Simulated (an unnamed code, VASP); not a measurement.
Two plane-wave programs on FePt

```xyz
2
Lattice="2.7235 0.0000 0.0000 0.0000 2.7235 0.0000 0.0000 0.0000 3.7200" Properties=species:S:1:pos:R:3 pbc="T T T"
Pt    1.3618    1.3618    1.8600
Fe    0.0000    0.0000    0.0000
```

Alike in both runs: task relaxation of cell and atoms; functional revPBE; dispersion D4; k mesh 10 × 10 × 7; occupations fermi-dirac, width 0.05 eV; collinear spin.

|  | VASP | unnamed code |
| --- | --- | --- |
| version | VASP 6.6.1 | unnamed code |
| potentials or method | VASP PAW PBE potentials, release 64 (Pt, Fe) | unnamed-code PAW |
| plane-wave cutoff (eV) | 600 | 420 |
| valence electrons in the cell | 18 | 34 |

```csv
,VASP,unnamed code,unnamed code less VASP
"gap on the k mesh at the Fermi level, each at its own relaxed structure (eV)",none,none,-
net moment per atom (μB),1.63,1.64,+0.005
size of the moment on the site where the two differ most (μB),0.33,0.39,+0.063
relaxed volume (Å³/atom),13.59,13.62,+0.027
relaxed length of the cell vector where the two differ most in proportion (Å),3.706,3.709,+0.0029
```

VASP's potentials were made for PBE, not for revPBE. Site moments also hang on the region over which each program counts them. A gap of «none» marks a metal or a gap that the smearing closes. VASP's potentials hold 18 valence electrons a cell and the unnamed code's 34, so a difference there can come from the potentials and not from the codes.

Spin-orbit coupling is off throughout. Noted on the unnamed code's run: the plane-wave basis is chosen anew once the cell has moved, so the energies of steps on either side of that aren't comparable.

Cost of the runs:

|  | VASP | unnamed code |
| --- | --- | --- |
| wall time | not given | 52 s |
| run on | 1 core | 2 threads |
| processor | Intel Xeon Platinum 8488C (Sapphire Rapids) | Intel Xeon at 2.5 GHz (Skylake/Cascade Lake) |
| launch command | `mpirun -np 1 vasp_std > vasp.out` | `dft run input.yaml --threads 2 --pin off --max-ram 5632MiB --backend cpu --events-out ev --progress --plain --runs-dir out` |

Each time is that of a single run on a shared host, so it is rough. The unnamed code's time covers its whole relaxation, of 4 steps. The unnamed code was a development build.
